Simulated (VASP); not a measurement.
Set up this calculation in VASP 6.6.1, as the native input.

```yaml
Task: single point
Functional: PBE
Potentials_or_basis: VASP PAW PBE potentials, release 64 (V_sv)
Cutoff: 520 eV
k_mesh: 3 × 3 × 3
Occupations: gaussian, width 0.15 eV
Spin: no spin polarisation
Dipole_correction: no
Further_INCAR_settings: LREAL = Auto; ALGO = Normal; EDIFF = 1e-06; NBANDS = 124
```

The structure of V (a cell with a defect) lies in POSCAR:

```
V
1.0
    6.0400000000      0.0000000000      0.0000000000
    0.0000000000      6.0400000000      0.0000000000
    0.0000000000      0.0000000000      6.0400000000
V
17
Direct
    0.0008948675     -0.0069216887     -0.0067882450
    0.5069061258     -0.0046781457      0.0063692053
    0.0312577815      0.5180677152      0.0242437086
    0.0151099338     -0.0052938742      0.4999910596
    0.2518359272      0.2485561258      0.2443874172
    0.5028365894      0.4928250000      0.0019524834
    0.4287649007     -0.0663548013      0.4237551325
    0.7537640728      0.2423927152      0.2477453642
    0.0078811258      0.4906809603      0.4969500000
    0.2359187086      0.7205019868      0.2288951987
    0.2563791391      0.2424178808      0.7472612583
    0.5075584437      0.4907413907      0.5007276490
    0.7556819536      0.7459049669      0.2568036424
    0.8258644040      0.3254564570      0.8215008278
    0.2632069536      0.7445130795      0.7492072848
    0.7565455298      0.7319791391      0.7494887417
    0.6462357616      0.0989721854      0.6340942053
```

The input as run:

INCAR

```
PREC = Accurate
ENCUT = 520
EDIFF = 1E-6
ISMEAR = 0
SIGMA = 0.15
LREAL = Auto
LASPH = True
NELM = 60
ALGO = Normal
ISIF = 2
LWAVE = False
LCHARG = False
GGA = PE
NBANDS = 124
```

KPOINTS

```
regular mesh
0
Gamma
  3 3 3
```

Potentials or basis: VASP PAW PBE potentials, release 64 (V_sv).

The run is started by

```bash
$ cat potpaw_PBE.64/V_sv/POTCAR > POTCAR
$ mpirun -np 1 vasp_std > vasp.out
```

It gave:

```yaml
Pressure: 12.3 GPa
Largest_force: 0.039 eV/Å
Band_gap_on_the_k_mesh: zero (an odd number of electrons rules out a gap without spin polarisation)
```

Caveat: atoms lie so close that the PAW spheres overlap strongly, which falsifies energies and pressures.

It took 25 min on 1 thread of Intel Xeon 8259CL, with other jobs on the host, peak memory 0.45 GiB.
